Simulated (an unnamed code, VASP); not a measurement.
**HgS: VASP beside the unnamed code**

```
CELL_PARAMETERS angstrom
0.00000 2.95322 2.95322
2.95322 0.00000 2.95322
2.95322 2.95322 0.00000
ATOMIC_POSITIONS crystal
Hg 0.00000 0.00000 0.00000
S 0.25000 0.25000 0.25000
```

Alike in both runs: functional HSE06; k mesh 4 × 4 × 4; occupations gaussian, width 0.01 eV; non-collinear spin, spin-orbit coupling.

The unnamed code relaxed the structure, and its values are those at the end. VASP's run is a single point on that final structure, the one shown.

|  | VASP | unnamed code |
| --- | --- | --- |
| version | VASP 6.6.1 | unnamed code |
| potentials or method | VASP PAW PBE potentials, release 64 (Hg, S) | plane waves, PAW |
| plane-wave cutoff (eV) | 400 | 420 |
| valence electrons in the cell | 18 | 26 |

```csv
,VASP,unnamed code,unnamed code less VASP
pressure (GPa),0.5,0.0,-0.46
```

With one functional, cell and mesh, what is left measures potentials, basis and numerics. VASP's potentials hold 18 valence electrons a cell and the unnamed code's 26, so a difference there can come from the potentials and not from the codes.

The k mesh is coarse, so the values compare programs but aren't converged.

Cost of the runs:

|  | VASP | unnamed code |
| --- | --- | --- |
| wall time | not given | 45 s |
| run on | 1 core | 8 threads |
| processor | Intel Xeon 8259CL | AMD EPYC 7R43 (Zen 3) |
| launch command | `mpirun -np 1 vasp_ncl > vasp.out` | `dft run input.yaml --threads 8 --pin off --max-ram 24576MiB --backend cpu --events-out ev --progress --plain --runs-dir out` |

Each run was timed once on a shared host, so it is rough. The unnamed code's time covers its whole relaxation, of 4 steps. The unnamed code was a development build.
